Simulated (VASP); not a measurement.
A run of VASP 6.6.1 is set up as follows.

Contents of INCAR:

```
SYSTEM = In2O3
ALGO = Normal ; EDIFF = 1E-6
EDIFFG = -0.01 ; ENCUT = 600
GGA = PE ; IBRION = 2
ISIF = 3 ; ISMEAR = 0
LASPH = .TRUE. ; LCHARG = .FALSE.
LREAL = Auto ; LUSENCCL = .FALSE.
LWAVE = .FALSE. ; NELM = 60
NSW = 100 ; PREC = Accurate
SIGMA = 0.02
```

File KPOINTS:

```
k-points
0
G
  4 4 4
  0 0 0
```

POSCAR

```
In2O3
1.0
   -5.1422404199      5.1422404199      5.1422404199
    5.1422404199     -5.1422404199      5.1422404199
    5.1422404199      5.1422404199     -5.1422404199
In O
16 24
Direct
    0.2838358241      0.5338358241      0.7500000000
    0.7161641759      0.4661641759      0.2500000000
    0.0000000000      0.5000000000      0.0000000000
    0.0000000000      0.0000000000      0.5000000000
    0.7500000000      0.2838358241      0.5338358241
    0.2500000000      0.7161641759      0.4661641759
    0.7838358241      0.0338358241      0.7500000000
    0.2161641759      0.9661641759      0.2500000000
    0.5338358241      0.7500000000      0.2838358241
    0.7500000000      0.7838358241      0.0338358241
    0.5000000000      0.0000000000      0.0000000000
    0.5000000000      0.5000000000      0.5000000000
    0.2500000000      0.2161641759      0.9661641759
    0.4661641759      0.2500000000      0.7161641759
    0.9661641759      0.2500000000      0.2161641759
    0.0338358241      0.7500000000      0.7838358241
    0.5369145080      0.7722634731      0.5445502318
    0.7722634731      0.5445502318      0.5369145080
    0.5076357238      0.2353489651      0.9630854920
    0.7722867587      0.7277365269      0.2646510349
    0.2277365269      0.4554497682      0.4630854920
    0.2722867587      0.0076357238      0.0445502318
    0.4554497682      0.4630854920      0.2277365269
    0.9554497682      0.7277132413      0.9923642762
    0.7353489651      0.2277132413      0.2722634731
    0.9630854920      0.5076357238      0.2353489651
    0.2353489651      0.9630854920      0.5076357238
    0.0445502318      0.2722867587      0.0076357238
    0.0369145080      0.4923642762      0.7646510349
    0.7277132413      0.9923642762      0.9554497682
    0.2722634731      0.7353489651      0.2277132413
    0.9923642762      0.9554497682      0.7277132413
    0.7277365269      0.2646510349      0.7722867587
    0.2646510349      0.7722867587      0.7277365269
    0.2277132413      0.2722634731      0.7353489651
    0.4923642762      0.7646510349      0.0369145080
    0.0076357238      0.0445502318      0.2722867587
    0.7646510349      0.0369145080      0.4923642762
    0.5445502318      0.5369145080      0.7722634731
    0.4630854920      0.2277365269      0.4554497682
```

Potentials or basis: VASP PAW PBE potentials, release 64 (In_d, O).

Command:

```console
$ cat potpaw_PBE.64/In_d/POTCAR potpaw_PBE.64/O/POTCAR > POTCAR
$ mpirun -np 1 vasp_std > vasp.out
```

Task: Predict the band gap on the k mesh.

Result: 0.93 eV.

Task: Estimate the relaxed cell.

Result: a = 8.915 Å, b = 8.915 Å, c = 8.915 Å, α = 109.47°, β = 109.47°, γ = 109.47°.

Task: Estimate the space group after relaxing (to 0.1 Å).

Result: Ia-3 (No. 206).

Task: Estimate the relaxed volume.

Result: 13.64 Å³/atom.

Step by step:
```tsv
step	energy change (eV)	largest force (eV/Å)	pressure (GPa)	volume (Å³)
1	0.0000	0.0256	0.38	543.90
2	-0.0013	0.0156	-0.48	546.45
3	-0.0021	0.0191	-0.06	545.51
4	-0.0021	0.0198	-0.04	545.45
5	-0.0025	0.0086	-0.01	545.41
```

Caveat: spin-orbit coupling is left out, which moves the levels of the heavy elements.

Time and hardware: the PBE cell relaxation behind this (40 atoms in its input) needed 22 min of wall time on one NVIDIA H100 GPU, with one MPI rank of AMD EPYC 7R13 (Zen 3). The host and GPU were shared with other jobs.
